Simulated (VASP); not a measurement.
# Si (Fd-3m) in VASP: relaxation of cell and atoms with PBE

Aim: the relaxation of cell and atoms of Si with PBE.

All numbers are computed with VASP 6.6.1; they aren't measurements. Logs are shortened: lines on timing, memory, paths and dates and some standing lists are left out, and cuts for length are marked.

## Step 1: The cell of the first run

The structure is cubic, space group Fd-3m (No. 227). The conventional cell has a = 5.427 Å, b = 5.427 Å, c = 5.427 Å, α = 90.00°, β = 90.00°, γ = 90.00°. Si (site symmetry -43m) has 4 Si at 2.35 Å within 3.1 Å.

## Step 2: Relaxation of cell and atoms, PBE

Contents of INCAR:

```
SYSTEM = Si
PREC = Accurate
ENCUT = 500
EDIFF = 1E-7
ISMEAR = 0
SIGMA = 0.02
LREAL = .False.
LASPH = .True.
NELM = 120
ALGO = Normal
ISIF = 3
LWAVE = .False.
LCHARG = .False.
GGA = PE
IBRION = 2
NSW = 100
EDIFFG = -0.002
GGA_COMPAT = .False.
NELMIN = 4
```

Contents of KPOINTS:

```
regular mesh
0
Gamma
  10 10 10
  0 0 0
```

Contents of POSCAR:

```
Si
1.0
    0.0000000000      2.7135600000      2.7135600000
    2.7135600000      0.0000000000      2.7135600000
    2.7135600000      2.7135600000      0.0000000000
Si
2
Direct
    0.7500000000      0.7500000000      0.7500000000
    0.5000000000      0.5000000000      0.5000000000
```

Potentials or basis: VASP PAW PBE potentials, release 64 (Si).

The run is started by

```console
> cat potpaw_PBE.64/Si/POTCAR > POTCAR
> mpirun -np 1 vasp_std > vasp.out
```

OUTCAR:

```text
SYSTEM = Si
   PREC = Accurate
   ENCUT = 500
   EDIFF = 1E-7
   ISMEAR = 0
   LREAL = .False.
   LASPH = .True.
   NELM = 120
   ISIF = 3
   GGA = PE
   IBRION = 2
   NSW = 100
   EDIFFG = -0.002
   NELMIN = 4

 ion  position               nearest neighbor table
   1  0.750  0.750  0.750-   2 2.35   2 2.35   2 2.35   2 2.35
   2  0.500  0.500  0.500-   1 2.35   1 2.35   1 2.35   1 2.35

  LATTYP: Found a face centered cubic cell.
 ALAT       =     5.4271200000

  Lattice vectors:

 A1 = (   0.0000000000,   2.7135600000,   2.7135600000)
 A2 = (   2.7135600000,   0.0000000000,   2.7135600000)
 A3 = (   2.7135600000,   2.7135600000,   0.0000000000)

Analysis of symmetry for initial positions (statically):
=====================================================================
 Subroutine PRICEL returns:
 Original cell was already a primitive cell.

 Routine SETGRP: Setting up the symmetry group for a
 face centered cubic supercell.

 Subroutine GETGRP returns: Found 48 space group operations
 (whereof 24 operations were pure point group operations)
 out of a pool of 48 trial point group operations.

The static configuration has the point symmetry T_d .
 The point group associated with its full space group is O_h .

Analysis of symmetry for dynamics (positions and initial velocities):
=====================================================================
 Subroutine PRICEL returns:
 Original cell was already a primitive cell.

 Routine SETGRP: Setting up the symmetry group for a
 face centered cubic supercell.

 Subroutine GETGRP returns: Found 48 space group operations
 (whereof 24 operations were pure point group operations)
 out of a pool of 48 trial point group operations.

The dynamic configuration has the point symmetry T_d .
 The point group associated with its full space group is O_h .

 Subroutine INISYM returns: Found 48 space group operations
 (whereof 24 operations are pure point group operations),
 and found     1 'primitive' translations

----------------------------------------------------------------------------------------

                                     Primitive cell

  volume of cell :      39.9621

  direct lattice vectors                    reciprocal lattice vectors
     0.000000000  2.713560000  2.713560000    -0.184259792  0.184259792  0.184259792
     2.713560000  0.000000000  2.713560000     0.184259792 -0.184259792  0.184259792
     2.713560000  2.713560000  0.000000000     0.184259792  0.184259792 -0.184259792

  length of vectors
     3.837553354  3.837553354  3.837553354     0.319147321  0.319147321  0.319147321

  position of ions in fractional coordinates (direct lattice)
     0.750000000  0.750000000  0.750000000
     0.500000000  0.500000000  0.500000000

  ion indices of the primitive-cell ions
   primitive index   ion index
                 1           1
                 2           2

----------------------------------------------------------------------------------------

 KPOINTS: regular mesh

Automatic generation of k-mesh.
 Grid dimensions read from file:
 generate k-points for:   10   10   10

 Generating k-lattice:

  Cartesian coordinates                     Fractional coordinates (reciprocal lattice)
    -0.018425979  0.018425979  0.018425979     0.100000000  0.000000000  0.000000000
     0.018425979 -0.018425979  0.018425979     0.000000000  0.100000000  0.000000000
     0.018425979  0.018425979 -0.018425979     0.000000000  0.000000000  0.100000000

  Length of vectors
     0.031914732  0.031914732  0.031914732

  Shift w.r.t. Gamma in fractional coordinates (k-lattice)
     0.000000000  0.000000000  0.000000000

 Subroutine IBZKPT returns following result:
 ===========================================

 Found     47 irreducible k-points:

 Following reciprocal coordinates:
            Coordinates               Weight
  0.000000  0.000000  0.000000      1.000000
  0.100000  0.000000  0.000000      8.000000
  0.200000  0.000000  0.000000      8.000000
  0.300000  0.000000  0.000000      8.000000
  0.400000  0.000000  0.000000      8.000000
  0.500000  0.000000  0.000000      4.000000
[... 16 lines left out ...]
  0.300000  0.300000  0.000000      6.000000
  0.400000  0.300000  0.000000     24.000000
 [... further k-points ...]
   k-points           NKPTS =     47   k-points in BZ     NKDIM =     47   number of bands    NBANDS=      8
   number of dos      NEDOS =    301   number of ions     NIONS =      2
   total plane-waves  NPLWV =  21952
   dimension x,y,z NGX =    28 NGY =   28 NGZ =   28
   dimension x,y,z NGXF=    56 NGYF=   56 NGZF=   56
   ions per type =               2
   NGX,Y,Z   is equivalent  to a cutoff of  12.13, 12.13, 12.13 a.u.
   NGXF,Y,Z  is equivalent  to a cutoff of  24.26, 24.26, 24.26 a.u.
 SYSTEM =  Si
   PREC   = accura    normal or accurate (medium, high low for compatibility)
   ISTART =      0    job   : 0-new  1-cont  2-samecut
   ICHARG =      2    charge: 1-file 2-atom 10-const
   ISPIN  =      1    spin polarized calculation?
   LNONCOLLINEAR =      F non collinear calculations
   LSORBIT =      F    spin-orbit coupling
   LASPH  =      T    aspherical Exc in radial PAW
   ENCUT  =  500.0 eV  36.75 Ry    6.06 a.u.   7.00  7.00  7.00*2*pi/ulx,y,z
   NELM   =    120;   NELMIN=  4; NELMDL= -5     # of ELM steps
   EDIFF  = 0.1E-06   stopping-criterion for ELM
   LREAL  =      F    real-space projection
   EDIFFG = -.2E-02   stopping-criterion for IOM
   NSW    =    100    number of steps for IOM
   IBRION =      2    ionic relax: 0-MD 1-quasi-New 2-CG
   NFREE  =      1    steps in history (QN), initial steepest desc. (CG)
   ISIF   =      3    stress and relaxation
   ISYM   =      2    0-nonsym 1-usesym 2-fastsym
   POTIM  = 0.5000    time-step for ionic-motion
   TEBEG  =    0.0;   TEEND  =   0.0 temperature during run
   PSTRESS=    0.0 pullay stress
   NELECT =       8.0000    total number of electrons
   NUPDOWN=      -1.0000    fix difference up-down
   EMIN   =  10.00;   EMAX   =-10.00  energy-range for DOS
   EFERMI =   0.00;   METHOD = LEGACY
   ISMEAR =     0;   SIGMA  =   0.02  broadening in eV -4-tet -1-fermi 0-gaus
   EFERMI_NEDOS =   21; number of points for ismear=-14 and -15
   IALGO  =     38    algorithm
   IMIX   =      4    mixing-type and parameters
     AMIX     =   0.40;   BMIX     =  1.00
     AMIX_MAG =   1.60;   BMIX_MAG =  1.00
  volume/ion in A,a.u.               =      19.98       134.84
  Fermi-wavevector in a.u.,A,eV,Ry     =   0.957684  1.809760 12.478691  0.917158
  Thomas-Fermi vector in A             =   2.086724
   LORBIT       =      0    0 simple, 1 ext, 2 COOP (PROOUT), +10 PAW based schemes
   GGA     = PE    functional components
   LHFCALC =     F    Hartree Fock is set to
   AEXX    =    0.0000 exact exchange contribution
   IVDW    =     0    specifies the selected vdW correction
   LEPSILON=     F    determine dielectric tensor
   LRPA    =     F    only Hartree local field effects (RPA)
 conjugate gradient relaxation of ions
 non-spin polarized calculation
 Gauss-broadening in eV      SIGMA  =   0.02
  energy-cutoff  :      500.00
  volume of cell :       39.96
 maximum number of plane-waves:      1031
   NGX = 13   NGY = 13   NGZ = 13

--------------------------------------- Ionic step        1  -------------------------------------------

 number of electron       8.0000001 magnetization

 Free energy of the ion-electron system (eV)
  ---------------------------------------------------
  ext. energy  EPLUGINS =         0.00000000
  ---------------------------------------------------
  free energy    TOTEN  =       -10.84311303 eV

  energy without entropy =      -10.84311303  energy(sigma->0) =      -10.84311303

------------------------ aborting loop because EDIFF is reached ----------------------------------------

  FORCE on cell =-STRESS in cart. coord.  units (eV):
  Direction    XX          YY          ZZ          XY          YZ          ZX
  --------------------------------------------------------------------------------------
  -------------------------------------------------------------------------------------
  Total        0.5320084      0.5320084      0.5320084      0.0000000      0.0000000      0.0000000
  in kB       21.3295053     21.3295053     21.3295053      0.0000000      0.0000000      0.0000000
  external PRESSURE =      21.3295053 kB  Pullay stress =       0.0000000 kB
[... 57 lines left out ...]
  energy  without entropy=      -10.8464147901  energy(sigma->0) =      -10.84641479

--------------------------------------- Ionic step        3  -------------------------------------------

 number of electron       8.0000000 magnetization

 Free energy of the ion-electron system (eV)
  ---------------------------------------------------
  ext. energy  EPLUGINS =         0.00000000
  ---------------------------------------------------
  free energy    TOTEN  =       -10.84910350 eV

  energy without entropy =      -10.84910350  energy(sigma->0) =      -10.84910350

 E-fermi :   5.7181     XC(G=0):  -9.3277

 val. band max:        5.6175994517   @ k =   0.0000   0.0000   0.0000
 cond. band min:       6.2352759614   @ k =   0.4000   0.4000   0.0000
 fundamental gap:      0.6176765097
 Fermi energy:         5.7180759700

 k-point     1 :       0.0000    0.0000    0.0000
  band No.  band energies     occupation
      1      -6.1980      2.00000
      2       5.6176      2.00000
      3       5.6176      2.00000
      4       5.6176      2.00000
      5       8.1745      0.00000
      6       8.1745      0.00000
      7       8.1745      0.00000
      8       8.7532      0.00000
[... 243 lines left out ...]
 k-point    24 :       0.4000    0.3000    0.0000
  band No.  band energies     occupation
      1      -4.0752      2.00000
      2       0.2248      2.00000
      3       2.8237      2.00000
      4       3.2335      2.00000
      5       6.6944      0.00000
      6       7.8832      0.00000
      7      12.4735      0.00000
      8      12.6138      0.00000

 [... further k-points ...]

------------------------ aborting loop because EDIFF is reached ----------------------------------------

  FORCE on cell =-STRESS in cart. coord.  units (eV):
  Direction    XX          YY          ZZ          XY          YZ          ZX
  --------------------------------------------------------------------------------------
  -------------------------------------------------------------------------------------
  Total        0.0012887      0.0012887      0.0012887     -0.0000000      0.0000000     -0.0000000
  in kB        0.0505052      0.0505052      0.0505052     -0.0000000      0.0000000     -0.0000000
  external PRESSURE =       0.0505052 kB  Pullay stress =       0.0000000 kB
[... 17 lines left out ...]
  FREE ENERGIE OF THE ION-ELECTRON SYSTEM (eV)
  ---------------------------------------------------
  free  energy   TOTEN  =       -10.8491035017 eV

  energy  without entropy=      -10.8491035017  energy(sigma->0) =      -10.84910350

 reached required accuracy - stopping structural energy minimisation
```

Wall time 18 s (1 thread of Intel Xeon 8481C, shared host); peak memory 0.15 GiB.

Results:

* Free energy: -10.8491 eV
* Relaxed volume: 20.44 Å³/atom
* Relaxed cell: a = 3.867 Å, b = 3.867 Å, c = 3.867 Å, α = 60.00°, β = 60.00°, γ = 60.00°
* Space group after relaxing (to 0.1 Å): Fd-3m (No. 227)
* Energy gained by relaxing: 3.0 meV/atom
* Ionic steps: 3
* Pressure after relaxing: 0.0 GPa
* Band gap on the k mesh: 0.62 eV (least direct gap 2.56 eV)

Step by step:
```
step  energy change (eV)  largest force (eV/Å)  pressure (GPa)  volume (Å³)
   1              0.0000                0.0000            2.13        39.96
   2             -0.0033                0.0000           -1.33        41.52
   3             -0.0060                0.0000            0.01        40.88
```

Final structure:
```
CELL_PARAMETERS angstrom
0.00000 2.73423 2.73423
2.73423 0.00000 2.73423
2.73423 2.73423 0.00000
ATOMIC_POSITIONS crystal
Si 0.75000 0.75000 0.75000
Si 0.50000 0.50000 0.50000
```

Levels at points of the mesh, in eV from the valence-band top:
| k point | band 1 | band 2 | band 3 | band 4 | band 5 | band 6 | band 7 | band 8 |
| --- | --- | --- | --- | --- | --- | --- | --- | --- |
| (0.00, 0.00, 0.00) | -11.82 | 0.00 | 0.00 | 0.00 | 2.56 | 2.56 | 2.56 | 3.14 |
| (0.50, 0.00, 0.00) | -9.54 | -6.87 | -1.18 | -1.18 | 1.47 | 3.35 | 3.35 | 7.70 |
| (0.50, 0.50, 0.00) | -7.75 | -7.75 | -2.79 | -2.79 | 0.75 | 0.75 | 9.94 | 9.94 |
